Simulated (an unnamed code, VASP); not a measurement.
## BeNiAg3: VASP beside the unnamed code

Contents of POSCAR:

```
BeNiAg3
1.0
    4.6665900056      0.0000000000      0.0000000000
    0.0000000000      4.6665900056      0.0000000000
    0.0000000000      0.0000000000      4.6665900056
Be Ni Ag
1 1 3
Direct
    0.0000000000      0.0000000000      0.0000000000
    0.5000000000      0.5000000000      0.5000000000
    0.0000000000      0.5000000000      0.5000000000
    0.5000000000      0.0000000000      0.5000000000
    0.5000000000      0.5000000000      0.0000000000
```

The input INCAR.step1:

```
PREC = Accurate ; ENCUT = 660
ISMEAR = 0 ; SIGMA = 0.1
LREAL = False ; LASPH = True
NELM = 120 ; NBANDS = 30
GGA = PE ; ALGO = Normal
EDIFF = 1E-5 ; LWAVE = True
LCHARG = False ; GGA_COMPAT = False
```

The input INCAR.step2:

```
PREC = Accurate ; ENCUT = 660
EDIFF = 1E-6 ; ISMEAR = 0
SIGMA = 0.1 ; LREAL = False
LASPH = True ; NELM = 120
ALGO = Normal ; ISIF = 2
LWAVE = False ; LCHARG = False
METAGGA = R2SCAN ; LMIXTAU = True
NBANDS = 30 ; ISTART = 1
GGA_COMPAT = False
```

KPOINTS

```
regular mesh
0
Gamma
  8 8 8
```

Input for the unnamed code:

```yaml
crystal:
  lattice:
    - [4.6665900056, 0.0, 0.0]
    - [0.0, 4.6665900056, 0.0]
    - [0.0, 0.0, 4.6665900056]
  atoms:
    - { symbol: Be, position: [0.0, 0.0, 0.0] }
    - { symbol: Ni, position: [0.5, 0.5, 0.5] }
    - { symbol: Ag, position: [0.0, 0.5, 0.5] }
    - { symbol: Ag, position: [0.5, 0.0, 0.5] }
    - { symbol: Ag, position: [0.5, 0.5, 0.0] }
basis:
  ecutwfc: 500
kpoints:
  mp_grid: { grid: [8, 8, 8] }
hamiltonian:
  xc: r2scan
scf:
  occupations: { method: gaussian, width: 0.1 }
  algorithm: direct_min
output:
  forces: true
  eigenvalues: true
  stress: true
```

Alike in both runs: task single point; functional r2SCAN; k mesh 8 × 8 × 8; occupations gaussian, width 0.1 eV; no spin polarisation.

|  | VASP | unnamed code |
| --- | --- | --- |
| version | VASP 6.6.1 | unnamed code |
| potentials or method | VASP PAW PBE potentials, release 64 (Be, Ni, Ag) | scalar-relativistic, plane waves, PAW |
| plane-wave cutoff (eV) | 660 | 500 |
| valence electrons in the cell | 45 | 77 |

|  | VASP | unnamed code | unnamed code less VASP |
| --- | --- | --- | --- |
| gap on the k mesh at the Fermi level (eV) | none | none | - |
| pressure (GPa) | 0.1 | 0.0 | -0.13 |

VASP's potentials were made for PBE, not for r2SCAN. A gap of «none» marks a metal or a gap that the smearing closes. VASP's potentials hold 45 valence electrons a cell and the unnamed code's 77, so a difference there can come from the potentials and not from the codes.

How long it took:

|  | VASP | unnamed code |
| --- | --- | --- |
| wall time | not given | 127 s |
| run on | 1 core | 1 thread |
| processor | Intel Xeon 8259CL | Arm Neoverse V1 |
| launch command | `mpirun -np 1 vasp_std > vasp.out` | `dft run input.yaml --threads 1 --pin off --max-ram 2560MiB --backend cpu --events-out ev --progress --plain --runs-dir out` |

Each run was timed once on a host shared with other jobs, which can slow it. A run may also have computed things that aren't shown. The unnamed code was a development build. These times show the scale of the cost.
